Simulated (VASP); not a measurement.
Write the native input for VASP 6.6.1 that does the following.

```
Task                   : single point
Functional             : LDA
Potentials or basis    : VASP PAW LDA potentials, release 64 (Si, Te)
Cutoff                 : 500 eV
k mesh                 : 6 × 6 × 3
Occupations            : gaussian, width 0.01 eV
Spin                   : no spin polarisation
Dipole correction      : no
Further INCAR settings : ALGO = Normal; EDIFF = 1e-06; NBANDS = 15
```

The structure of SiTe2 lies in POSCAR:

```
SiTe2
1.0
    3.5966638761      0.0000000000      0.0000000000
   -1.7983319381      3.1148022856      0.0000000000
    0.0000000000      0.0000000000      5.8240042691
Si Te
1 2
Direct
    0.0000000000      0.0000000000      0.0000000000
    0.3333333333      0.6666666667      0.2824405105
    0.6666666667      0.3333333333      0.7175594895
```

One way to write it, as run:

INCAR

```
PREC = Accurate ; ENCUT = 500
EDIFF = 1E-6 ; ISMEAR = 0
SIGMA = 0.01 ; LREAL = False
LASPH = True ; NELM = 120
ALGO = Normal ; ISIF = 2
LWAVE = False ; LCHARG = True
GGA = CA ; LELF = True
LVHAR = True ; NBANDS = 15
GGA_COMPAT = False
```

KPOINTS

```
regular mesh
0
Gamma
  6 6 3
```

Potentials or basis: VASP PAW LDA potentials, release 64 (Si, Te).

Launch:

```sh
$ cat potpaw_LDA.64/Si/POTCAR potpaw_LDA.64/Te/POTCAR > POTCAR
$ mpirun -np 1 vasp_std > vasp.out
```

It gave:

```
Pressure               : 10.3 GPa
Largest force          : 0.041 eV/Å
Band gap on the k mesh : zero (bands 8 and 9 overlap by 2.03 eV)
```

Caveat: the cell stands under pressure; spin-orbit coupling is left out, which moves the levels of the heavy elements.

It took 14 s on 1 thread of AMD EPYC (Zen 3) (shared host), peak memory 0.12 GiB.
